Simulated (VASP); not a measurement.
# Ti2Ge6Mo (Fmmm) in VASP: single point with PBE

Aim: the single point of Ti2Ge6Mo with PBE.

All numbers are computed with VASP 6.6.1; they aren't measurements. Logs are shortened: lines on timing, memory, paths and dates and some standing lists are left out, and cuts for length are marked.

## (1) The cell of the first run

Symmetry: Fmmm, No. 69, orthorhombic system. The conventional cell has a = 4.743 Å, b = 8.485 Å, c = 14.285 Å, α = 90.00°, β = 90.00°, γ = 90.00°. Within 3.6 Å of Ti (site symmetry mm2) lie 10 Ge at 2.74 to 2.87 Å and 2 Ti at 3.30 Å and 2 Mo at 3.39 Å. Within 3.6 Å of Ge (site symmetry m) lie 1 Mo at 2.72 Å and 4 Ti at 2.74 to 2.87 Å and 9 Ge at 2.75 to 3.41 Å. Within 3.6 Å of Ge (site symmetry m2m) lie 3 Mo at 2.74 to 2.87 Å and 9 Ge at 2.75 to 3.34 Å and 2 Ti at 2.79 Å. Within 3.6 Å of Mo (site symmetry mmm) lie 10 Ge at 2.72 to 2.87 Å and 4 Ti at 3.39 Å.

## (2) Single point, PBE

INCAR

```
SYSTEM = Ti2Ge6Mo
PREC     = Accurate       ! precision mode
ENCUT    = 500            ! plane-wave cutoff, eV
EDIFF    = 1E-6           ! SCF threshold, eV
ISMEAR   = 0              ! smearing method
SIGMA    = 0.2            ! smearing width, eV
LREAL    = .FALSE.        ! projectors in reciprocal space
LASPH    = .TRUE.         ! aspherical terms in the spheres
NELM     = 120            ! most SCF steps
ALGO     = Normal         ! electronic algorithm
ISIF     = 2              ! what is computed and relaxed
LWAVE    = .FALSE.        ! write WAVECAR
LCHARG   = .TRUE.         ! write CHGCAR
GGA      = PE             ! functional
LELF     = .TRUE.         ! ELF
LVHAR    = .TRUE.       
NBANDS   = 71             ! bands
GGA_COMPAT= .FALSE.
```

KPOINTS

```
regular mesh
0
G
  6 6 6
  0 0 0
```

POSCAR

```
Ti2Ge6Mo
1.0
    4.7434482565      0.0000000000      0.0000000000
    2.3717241283      4.2423832417      0.0000000000
    2.3717241283      0.0000000000      7.1422547054
Ti Ge Mo
2 6 1
Direct
    0.3303088103      0.0000000000      0.3393823795
    0.6696911897      0.0000000000      0.6606176205
    0.9981121519      0.6754083205      0.3283673758
    0.6621247812      0.6757504376      1.0000000000
    0.3264795277      0.6754083205      0.6716326242
    0.6735204723      0.3245916795      0.3283673758
    0.3378752188      0.3242495624      0.0000000000
    0.0018878481      0.3245916795      0.6716326242
    0.0000000000      0.0000000000      0.0000000000
```

Potentials or basis: VASP PAW PBE potentials, release 64 (Ti_sv, Ge_d, Mo_sv).

On the command line:

```bash
> cat potpaw_PBE.64/Ti_sv/POTCAR potpaw_PBE.64/Ge_d/POTCAR potpaw_PBE.64/Mo_sv/POTCAR > POTCAR
> mpirun -np 1 vasp_std > vasp.out
```

OUTCAR:

```text
SYSTEM = Ti2Ge6Mo
   PREC = Accurate
   ENCUT = 500
   EDIFF = 1E-6
   ISMEAR = 0
   LREAL = .FALSE.
   LASPH = .TRUE.
   NELM = 120
   ISIF = 2
   GGA = PE

 ion  position               nearest neighbor table
   1  0.330  0.000  0.339-   5 2.74   8 2.74   6 2.74   3 2.74   3 2.74   6 2.74   4 2.79   7 2.79
                             6 2.87   3 2.87
   2  0.670  0.000  0.661-   3 2.74   6 2.74   5 2.74   8 2.74   8 2.74   5 2.74   4 2.79   7 2.79
                             8 2.87   5 2.87
   3  0.998  0.675  0.328-   9 2.72   2 2.74   1 2.74   1 2.74   6 2.75   7 2.78   6 2.80   6 2.80
                             1 2.87   8 2.87
   4  0.662  0.676  0.000-   9 2.74   9 2.74   7 2.75   6 2.78   8 2.78   1 2.79   2 2.79   7 2.80
                             7 2.80   9 2.87
   5  0.326  0.675  0.672-   9 2.72   1 2.74   2 2.74   2 2.74   8 2.75   7 2.78   8 2.80   8 2.80
                             2 2.87   6 2.87
   6  0.674  0.325  0.328-   9 2.72   2 2.74   1 2.74   1 2.74   3 2.75   4 2.78   3 2.80   3 2.80
                             1 2.87   5 2.87
   7  0.338  0.324  0.000-   9 2.74   9 2.74   4 2.75   3 2.78   5 2.78   1 2.79   2 2.79   4 2.80
                             4 2.80   9 2.87
   8  0.002  0.325  0.672-   9 2.72   1 2.74   2 2.74   2 2.74   5 2.75   4 2.78   5 2.80   5 2.80
                             2 2.87   3 2.87
   9  0.000  0.000  0.000-   3 2.72   5 2.72   6 2.72   8 2.72   4 2.74   7 2.74   4 2.74   7 2.74
                             7 2.87   4 2.87

  LATTYP: Found a face centered orthorhombic cell.
 ALAT       =     4.7434482565
 B/A-ratio  =     1.7887338545
 C/A-ratio  =     3.0114188325

  Lattice vectors:

 A1 = (   0.0000000001,   4.2423832417,   7.1422547054)
 A2 = (   2.3717241283,   0.0000000000,   7.1422547054)
 A3 = (   2.3717241283,   4.2423832417,   0.0000000000)

Analysis of symmetry for initial positions (statically):
=====================================================================
 Subroutine PRICEL returns:
 Original cell was already a primitive cell.

 Routine SETGRP: Setting up the symmetry group for a
 face centered orthorhombic supercell.

 Subroutine GETGRP returns: Found  8 space group operations
 (whereof  8 operations were pure point group operations)
 out of a pool of  8 trial point group operations.

The static configuration has the point symmetry D_2h.

Analysis of symmetry for dynamics (positions and initial velocities):
=====================================================================
 Subroutine PRICEL returns:
 Original cell was already a primitive cell.

 Routine SETGRP: Setting up the symmetry group for a
 face centered orthorhombic supercell.

 Subroutine GETGRP returns: Found  8 space group operations
 (whereof  8 operations were pure point group operations)
 out of a pool of  8 trial point group operations.

The dynamic configuration has the point symmetry D_2h.

 Subroutine INISYM returns: Found  8 space group operations
 (whereof  8 operations are pure point group operations),
 and found     1 'primitive' translations

----------------------------------------------------------------------------------------

                                     Primitive cell

  volume of cell :     143.7273

  direct lattice vectors                    reciprocal lattice vectors
     4.743448256  0.000000000  0.000000000     0.210817099 -0.117858282 -0.070005904
     2.371724128  4.242383242  0.000000000     0.000000000  0.235716564  0.000000000
     2.371724128  0.000000000  7.142254705     0.000000000  0.000000000  0.140011809

  length of vectors
     4.743448256  4.860338559  7.525747645     0.251466201  0.235716564  0.140011809

  position of ions in fractional coordinates (direct lattice)
     0.330308810  0.000000000  0.339382380
     0.669691190  0.000000000  0.660617620
     0.998112152  0.675408320  0.328367376
     0.662124781  0.675750438  0.000000000
     0.326479528  0.675408320  0.671632624
     0.673520472  0.324591680  0.328367376
     0.337875219  0.324249562  0.000000000
     0.001887848  0.324591680  0.671632624
     0.000000000  0.000000000  0.000000000

  ion indices of the primitive-cell ions
   primitive index   ion index
                 1           1
                 2           2
                 3           3
                 4           4
                 5           5
                 6           6
                 7           7
                 8           8
                 9           9

----------------------------------------------------------------------------------------

 KPOINTS: regular mesh

Automatic generation of k-mesh.
 Grid dimensions read from file:
 generate k-points for:    6    6    6

 Generating k-lattice:

  Cartesian coordinates                     Fractional coordinates (reciprocal lattice)
     0.035136183 -0.019643047 -0.011667651     0.166666667 -0.000000000 -0.000000000
     0.000000000  0.039286094  0.000000000     0.000000000  0.166666667  0.000000000
     0.000000000  0.000000000  0.023335301     0.000000000  0.000000000  0.166666667

  Length of vectors
     0.041911034  0.039286094  0.023335301

  Shift w.r.t. Gamma in fractional coordinates (k-lattice)
     0.000000000  0.000000000  0.000000000

 Subroutine IBZKPT returns following result:
 ===========================================

 Found     46 irreducible k-points:

 Following reciprocal coordinates:
            Coordinates               Weight
  0.000000  0.000000  0.000000      1.000000
  0.166667  0.000000  0.000000      8.000000
  0.333333  0.000000  0.000000      8.000000
  0.500000  0.000000  0.000000      4.000000
  0.000000  0.166667  0.000000      2.000000
  0.333333  0.166667  0.000000      4.000000
[... 16 lines left out ...]
 -0.166667  0.166667  0.166667      8.000000
  0.000000  0.333333  0.166667      4.000000
 [... further k-points ...]
   k-points           NKPTS =     46   k-points in BZ     NKDIM =     46   number of bands    NBANDS=     71
   number of dos      NEDOS =    301   number of ions     NIONS =      9
   total plane-waves  NPLWV =  72576
   dimension x,y,z NGX =    36 NGY =   36 NGZ =   56
   dimension x,y,z NGXF=    72 NGYF=   72 NGZF=  112
   ions per type =               2   6   1
   NGX,Y,Z   is equivalent  to a cutoff of  12.62, 12.31, 12.37 a.u.
   NGXF,Y,Z  is equivalent  to a cutoff of  25.23, 24.63, 24.74 a.u.
 SYSTEM =  Ti2Ge6Mo
   PREC   = accura    normal or accurate (medium, high low for compatibility)
   ISTART =      0    job   : 0-new  1-cont  2-samecut
   ICHARG =      2    charge: 1-file 2-atom 10-const
   ISPIN  =      1    spin polarized calculation?
   LNONCOLLINEAR =      F non collinear calculations
   LSORBIT =      F    spin-orbit coupling
   LASPH  =      T    aspherical Exc in radial PAW
   ENCUT  =  500.0 eV  36.75 Ry    6.06 a.u.   8.65  8.86 13.72*2*pi/ulx,y,z
   NELM   =    120;   NELMIN=  2; NELMDL= -5     # of ELM steps
   EDIFF  = 0.1E-05   stopping-criterion for ELM
   LREAL  =      F    real-space projection
   EDIFFG = 0.1E-04   stopping-criterion for IOM
   NSW    =      0    number of steps for IOM
   IBRION =     -1    ionic relax: 0-MD 1-quasi-New 2-CG
   NFREE  =      0    steps in history (QN), initial steepest desc. (CG)
   ISIF   =      2    stress and relaxation
   ISYM   =      2    0-nonsym 1-usesym 2-fastsym
   POTIM  = 0.5000    time-step for ionic-motion
   TEBEG  =    0.0;   TEEND  =   0.0 temperature during run
   PSTRESS=    0.0 pullay stress
   NELECT =     122.0000    total number of electrons
   NUPDOWN=      -1.0000    fix difference up-down
   EMIN   =  10.00;   EMAX   =-10.00  energy-range for DOS
   EFERMI =   0.00;   METHOD = LEGACY
   ISMEAR =     0;   SIGMA  =   0.20  broadening in eV -4-tet -1-fermi 0-gaus
   EFERMI_NEDOS =   21; number of points for ismear=-14 and -15
   IALGO  =     38    algorithm
   IMIX   =      4    mixing-type and parameters
     AMIX     =   0.40;   BMIX     =  1.00
     AMIX_MAG =   1.60;   BMIX_MAG =  1.00
  volume/ion in A,a.u.               =      15.97       107.77
  Fermi-wavevector in a.u.,A,eV,Ry     =   1.550059  2.929187 32.690497  2.402684
  Thomas-Fermi vector in A             =   2.654777
   LORBIT       =      0    0 simple, 1 ext, 2 COOP (PROOUT), +10 PAW based schemes
   GGA     = PE    functional components
   LHFCALC =     F    Hartree Fock is set to
   AEXX    =    0.0000 exact exchange contribution
   IVDW    =     0    specifies the selected vdW correction
   LEPSILON=     F    determine dielectric tensor
   LRPA    =     F    only Hartree local field effects (RPA)
 non-spin polarized calculation
 Gauss-broadening in eV      SIGMA  =   0.20
  energy-cutoff  :      500.00
  volume of cell :      143.73
 maximum number of plane-waves:      3676
 NGX is ok and might be reduce to    36

 number of electron     122.0000014 magnetization

 Free energy of the ion-electron system (eV)
  ---------------------------------------------------
  ext. energy  EPLUGINS =         0.00000000
  ---------------------------------------------------
  free energy    TOTEN  =       -55.94676301 eV

  energy without entropy =      -55.86136982  energy(sigma->0) =      -55.90406642

 E-fermi :   8.6232     XC(G=0): -12.2301

 val. band max:        8.6160454659   @ k =  -0.3333   0.1667  -0.0000
 cond. band min:       8.6283422891   @ k =   0.0000   0.3333   0.0000
 fundamental gap:      0.0122968232
 Fermi energy:         8.6231769188

 k-point     1 :       0.0000    0.0000    0.0000
  band No.  band energies     occupation
      1     -51.8825      2.00000
      2     -47.9263      2.00000
      3     -47.9173      2.00000
      4     -26.0342      2.00000
      5     -26.0126      2.00000
      6     -25.9539      2.00000
[... 63 lines left out ...]
     70      11.9270      0.00000
     71      12.0752      0.00000
[... 1700 lines left out ...]
     70      11.1012      0.00000
     71      11.6034      0.00000

 [... further k-points ...]

------------------------ aborting loop because EDIFF is reached ----------------------------------------

  FORCE on cell =-STRESS in cart. coord.  units (eV):
  Direction    XX          YY          ZZ          XY          YZ          ZX
  --------------------------------------------------------------------------------------
  -------------------------------------------------------------------------------------
  Total        0.2821643      0.3375317     -0.0980161      0.0000000      0.0000000     -0.0000000
  in kB        3.1453812      3.7625798     -1.0926192      0.0000000      0.0000000     -0.0000000
  external PRESSURE =       1.9384473 kB  Pullay stress =       0.0000000 kB

 VOLUME and BASIS-vectors are now :
 -----------------------------------------------------------------------------
  energy-cutoff  :      500.00
  volume of cell :      143.73
      direct lattice vectors                 reciprocal lattice vectors
     4.743448256  0.000000000  0.000000000     0.210817099 -0.117858282 -0.070005904
     2.371724128  4.242383242  0.000000000     0.000000000  0.235716564  0.000000000
     2.371724128  0.000000000  7.142254705     0.000000000  0.000000000  0.140011809

 POSITION                                       TOTAL-FORCE (eV/Angst)
 -----------------------------------------------------------------------------------
      2.37172      0.00000      2.42396        -0.000000      0.000000     -0.046978
      4.74345      0.00000      4.71830         0.000000      0.000000      0.046978
      7.11517      2.86534      2.34528        -0.000000     -0.001680     -0.020010
      4.74345      2.86679      0.00000        -0.000000     -0.002423     -0.000000
      4.74345      2.86534      4.79697         0.000000     -0.001680      0.020010
      4.74345      1.37704      2.34528        -0.000000      0.001680     -0.020010
      2.37172      1.37559      0.00000         0.000000      0.002423      0.000000
      2.37172      1.37704      4.79697         0.000000      0.001680      0.020010
      0.00000      0.00000      0.00000         0.000000      0.000000      0.000000
 -----------------------------------------------------------------------------------
    total drift:                               -0.000000      0.000000     -0.000000

  FREE ENERGIE OF THE ION-ELECTRON SYSTEM (eV)
  ---------------------------------------------------
  free  energy   TOTEN  =       -55.9467630139 eV

  energy  without entropy=      -55.8613698247  energy(sigma->0) =      -55.90406642
```

Wall time 13 min (1 thread of Oxide Virtual Turin-like, shared host); peak memory 0.45 GiB.

What came out:

```yaml
Free_energy: -55.9468 eV
Pressure: 0.2 GPa
Largest_force: 0.047 eV/Å
Band_gap_on_the_k_mesh: zero (bands 61 and 62 overlap by 1.16 eV)
```

Forces on the atoms (eV/Å):
```
Ti   0.000  0.000 -0.047
Ti   0.000  0.000  0.047
Ge   0.000 -0.002 -0.020
Ge   0.000 -0.002  0.000
Ge   0.000 -0.002  0.020
Ge   0.000  0.002 -0.020
Ge   0.000  0.002  0.000
Ge   0.000  0.002  0.020
Mo   0.000  0.000  0.000
```

Stress tensor (GPa, compression positive):
```
 0.31  0.00  0.00
 0.00  0.38  0.00
 0.00  0.00 -0.11
```

Levels at points of the mesh, in eV from the Fermi level:
```
           k point  band 59  band 60  band 61  band 62  band 63  band 64
(0.00, 0.00, 0.00)    -0.91    -0.83    -0.69    -0.42     1.61     2.83
(0.50, 0.00, 0.00)    -0.42    -0.25    -0.08     0.21     1.08     1.85
(0.00, 0.50, 0.00)    -0.42    -0.21     0.27     0.31     0.74     0.87
(0.00, 0.00, 0.50)    -0.65    -0.65    -0.58    -0.43     0.15     1.87
(0.00, 0.50, 0.50)    -0.01     0.13     0.57     0.70     0.80     0.95
```
